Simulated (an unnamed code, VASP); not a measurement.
PtS2 in VASP and in the unnamed code

```xyz
3
Lattice="3.5833 0.0000 0.0000 -1.7916 3.1032 0.0000 0.0000 0.0000 4.6628" Properties=species:S:1:pos:R:3 pbc="T T T"
Pt    0.0214    0.0000    0.0000
S    -0.2026    2.0688    1.2065
S     1.8642    1.0344    3.4564
```

Change from the starting cell: mode 4 frozen in at -0.138 Å and mode 6 at -0.065 Å (largest displacements).

Alike in both runs: task single point; functional PBE; dispersion D3(BJ); k mesh 12 × 12 × 8; occupations gaussian, width 0.03 eV; no spin polarisation.

```csv
,VASP,unnamed code
version,VASP 6.6.1,unnamed code
potentials or method,"VASP PAW PBE potentials, release 64 (Pt, S)","scalar-relativistic, plane waves, PAW"
plane-wave cutoff (eV),500,420
valence electrons in the cell,22,30
```

```csv
,VASP,unnamed code,unnamed code less VASP
gap on the k mesh at the Fermi level (eV),none,none,-
pressure (GPa),2.1,2.6,+0.45
"traceless stress, the component that is largest in VASP (GPa)",8.44,8.51,+0.071
rms of the force components (eV/Å),0.930,0.936,+0.0068
```

Atom by atom the forces differ by 0.021 eV/Å (rms over components). A gap of «none» marks a metal or a gap that the smearing closes. VASP's potentials hold 22 valence electrons a cell and the unnamed code's 30, so a difference there can come from the potentials and not from the codes.

Spin-orbit coupling is off throughout.

Cost of the runs:

|  | VASP | unnamed code |
| --- | --- | --- |
| wall time | not given | 16 s |
| run on | 1 core | 1 thread |
| processor | virtual AMD Turin | AMD EPYC 9R45 (Zen 5) |
| launch command | `mpirun -np 1 vasp_std > vasp.out` | `dft run input.yaml --threads 1 --pin off --max-ram 2048MiB --backend cpu --events-out ev --progress --plain --runs-dir out` |

Each run was timed once on a shared host, so it is rough. A time includes anything else that the run computed. The unnamed code was a development build. These times show the scale of the cost.
